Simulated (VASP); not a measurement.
Tm2GeF2: single point with PBE

Tm2GeF2:

```xyz
5
Lattice="-1.8314 1.8314 6.2465 1.8314 -1.8314 6.2465 1.8314 1.8314 -6.2465" Properties=species:S:1:pos:R:3 pbc="T T T"
Tm    0.0000    0.0000    7.8633
Tm    0.0000    0.0000    4.6297
Ge    0.0000    0.0000    0.0000
F     0.0000    1.8314    3.1232
F     1.8314    0.0000    3.1232
```

The cell was generated, and may not be a known phase.

```
Program                : VASP 6.6.1
Task                   : single point
Functional             : PBE
Potentials or basis    : VASP PAW PBE potentials, release 64 (Tm_3, Ge_d, F), 4f in core
Cutoff                 : 600 eV
k mesh                 : 4 × 4 × 4
Occupations            : gaussian, width 0.15 eV
Spin                   : no spin polarisation
Dipole correction      : no
Further INCAR settings : ALGO = Normal; EDIFF = 1e-06; NBANDS = 31
```

```json
{"Pressure": "0.0 GPa", "Largest force": "0.017 eV/Å", "Band gap on the k mesh": "zero (bands 23 and 24 overlap by 0.06 eV)"}
```

Forces in eV/Å, atoms in the order of the input:
```
Tm   0.000  0.000  0.017
Tm   0.000  0.000 -0.017
Ge   0.000  0.000  0.000
F    0.000  0.000  0.000
F    0.000  0.000  0.000
```

Stress tensor (GPa, compression positive):
```
-0.37  0.00  0.00
 0.00 -0.37  0.00
 0.00  0.00  0.65
```

Levels at points of the mesh, in eV from the Fermi level:
| k point | band 20 | band 21 | band 22 | band 23 | band 24 | band 25 | band 26 | band 27 |
| --- | --- | --- | --- | --- | --- | --- | --- | --- |
| (0.00, 0.00, 0.00) | -7.23 | -2.70 | -0.30 | -0.04 | -0.04 | 0.76 | 0.81 | 1.94 |
| (0.50, 0.00, 0.00) | -8.22 | -4.14 | -1.42 | -0.10 | 0.32 | 0.63 | 1.95 | 2.46 |
| (0.50, 0.50, 0.00) | -6.98 | -3.48 | -3.47 | -2.29 | 0.03 | 2.39 | 2.60 | 2.79 |
| (0.50, 0.50, 0.50) | -7.21 | -3.91 | -0.54 | -0.25 | -0.01 | -0.01 | 2.11 | 3.25 |

Wall time 82 s on 1 thread of Intel(R) Xeon(R) 6975P-C (Granite Rapids), on a shared host, peak memory 0.4 GiB.

Caveat: the k points lie up to 0.45 Å⁻¹ apart; spin-orbit coupling is left out, which moves the levels of the heavy elements; the 4f electrons are frozen in the core, so they carry no moment and show no levels; the run has no spin polarisation. Spin polarisation is off, so any magnetic state and its effect on volume and gap are missing.
